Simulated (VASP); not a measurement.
Input of a VASP 6.6.1 run:

Contents of INCAR:

```
SYSTEM = KCl
ALGO = Normal ; EDIFF = 1E-6
EDIFFG = -0.005 ; ENCUT = 600
GGA = CA ; IBRION = 2
ISIF = 3 ; ISMEAR = -1
LASPH = .TRUE. ; LCHARG = .FALSE.
LREAL = .FALSE. ; LWAVE = .FALSE.
NELM = 60 ; NSW = 80
PREC = Accurate ; SIGMA = 0.02
```

File KPOINTS:

```
k-points
0
G
  6 6 4
  0 0 0
```

File POSCAR:

```
KCl
1.0
    4.4100559585      0.0000000000      0.0000000000
   -2.2050279793      3.8192204922      0.0000000000
    0.0000000000      0.0000000000      7.7342034482
K Cl
2 2
Direct
    0.0000000000      0.0000000000      0.0000000000
    0.0000000000      0.0000000000      0.5000000000
    0.3333333333      0.6666666667      0.2500000000
    0.6666666667      0.3333333333      0.7500000000
```

Potentials or basis: VASP PAW LDA potentials, release 64 (K_sv, Cl).

Run with:

```console
$ cat potpaw_LDA.64/K_sv/POTCAR potpaw_LDA.64/Cl/POTCAR > POTCAR
$ mpirun -np 1 vasp_std > vasp.out
```

What does it give for the relaxed cell?

a = 4.195 Å, b = 4.195 Å, c = 7.408 Å, α = 90.00°, β = 90.00°, γ = 120.00°.

What does it give for the space group after relaxing (to 0.1 Å)?

P6_3/mmc (No. 194).

The path:
```csv
step,energy change (eV),largest force (eV/Å),pressure (GPa),volume (Å³)
1,0.0000,0.0000,-2.39,130.27
2,-0.1089,0.0000,-1.42,121.31
3,-0.1475,0.0000,-0.20,114.03
4,-0.1481,0.0000,0.02,112.94
5,-0.1481,0.0000,-0.04,113.27
6,-0.1483,0.0000,-0.05,113.23
7,-0.1487,0.0000,-0.04,113.14
8,-0.1487,0.0000,-0.04,113.13
9,-0.1487,0.0000,0.00,112.91
```

Run time: the LDA cell relaxation behind this (4 atoms in its input) needed 8.3 min (wall time) on one MPI rank of Intel Xeon 8259CL. The host was shared with other jobs, which can slow a run.
